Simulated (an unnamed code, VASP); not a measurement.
## WSeS: VASP beside the unnamed code

INCAR

```
PREC     = Accurate       # precision mode
ENCUT    = 400            # plane-wave cutoff, eV
EDIFF    = 1E-6           # SCF threshold, eV
ISMEAR   = 0              # smearing method
SIGMA    = 0.04           # smearing width, eV
LREAL    = F              # projectors in reciprocal space
LASPH    = T              # aspherical terms in the spheres
NELM     = 120            # most SCF steps
ALGO     = Normal         # electronic algorithm
ISIF     = 2              # what is computed and relaxed
LWAVE    = F              # write WAVECAR
LCHARG   = T              # write CHGCAR
LDIPOL   = T            
IDIPOL   = 3            
DIPOL    = 0.5 0.5 0.632
GGA      = PS             # functional
IVDW     = 12             # dispersion correction
LELF     = T              # ELF
LVHAR    = T            
LVACPOTAV= T            
NBANDS   = 20             # bands
GGA_COMPAT= F            
NELMDL   = -8
```

File KPOINTS:

```
regular mesh
0
Gamma
  12 12 1
```

The input POSCAR:

```
WSeS
1.0
    3.1524280129      0.0000000000      0.0000000000
   -1.5762140065      2.7300827428      0.0000000000
    0.0000000000      0.0000000000     24.5400000000
S W Se
1 1 1
Direct
    0.6666666667      0.3333333333      0.5666122652
    0.3333333333      0.6666666667      0.6296745367
    0.6666666667      0.3333333333      0.6999240968
```

Input for the unnamed code:

```yaml
crystal:
  lattice:
    - [3.1524280129, 0.0, 0.0]
    - [-1.5762140065, 2.7300827428, 0.0]
    - [0.0, 0.0, 24.54]
  atoms:
    - { symbol: S, position: [0.6666666667, 0.3333333333, 0.5666122652] }
    - { symbol: W, position: [0.3333333333, 0.6666666667, 0.6296745367] }
    - { symbol: Se, position: [0.6666666667, 0.3333333333, 0.6999240968] }
basis:
  ecutwfc: 420
kpoints:
  mp_grid: { grid: [12, 12, 1] }
hamiltonian:
  xc: pbesol
  dispersion: d3bj
scf:
  occupations: { method: gaussian, width: 0.04 }
  n_extra_bands: 7
  max_iter: 160
output:
  forces: true
  eigenvalues: true
efield:
  axis: 3
  dipole_correction: true
```

Alike in both runs: task single point; functional PBEsol; dispersion D3(BJ); k mesh 12 × 12 × 1; occupations gaussian, width 0.04 eV; no spin polarisation.

```csv
,VASP,unnamed code
version,VASP 6.6.1,unnamed code
potentials or method,"VASP PAW PBE potentials, release 64 (S, W_sv, Se), cutoff 400 eV","scalar-relativistic, plane waves, PAW"
valence electrons in the cell,26,36
```

The unnamed code gave:

- gap on the k mesh at the Fermi level (eV): 1.75
- least direct gap on the mesh (eV): 2.08
- rms of the force components (eV/Å): 0.029

Task: Estimate VASP's values.

Result: gap on the k mesh at the Fermi level (eV): 1.75; least direct gap on the mesh (eV): 2.08; rms of the force components (eV/Å): 0.040.

VASP's potentials were made for PBE, not for PBEsol. Atom by atom the forces differ by 0.028 eV/Å (rms over components). VASP's potentials hold 26 valence electrons a cell and the unnamed code's 36, so a difference there can come from the potentials and not from the codes.

Spin-orbit coupling is off throughout.

How long it took:

|  | VASP | unnamed code |
| --- | --- | --- |
| wall time | not given | 4.6 s |
| run on | 1 core | 2 threads |
| processor | Intel Xeon Platinum 8259CL (Skylake/Cascade Lake) | Intel Xeon Platinum 8488C (Sapphire Rapids) |
| launch command | `mpirun -np 1 vasp_std > vasp.out` | `dft run input.yaml --threads 2 --pin off --max-ram 5120MiB --backend cpu --events-out ev --progress --plain --runs-dir out` |

Each run was timed once on a host shared with other jobs, which can slow it. A time includes anything else that the run computed. The unnamed code was a development build. These times show the scale of the cost.
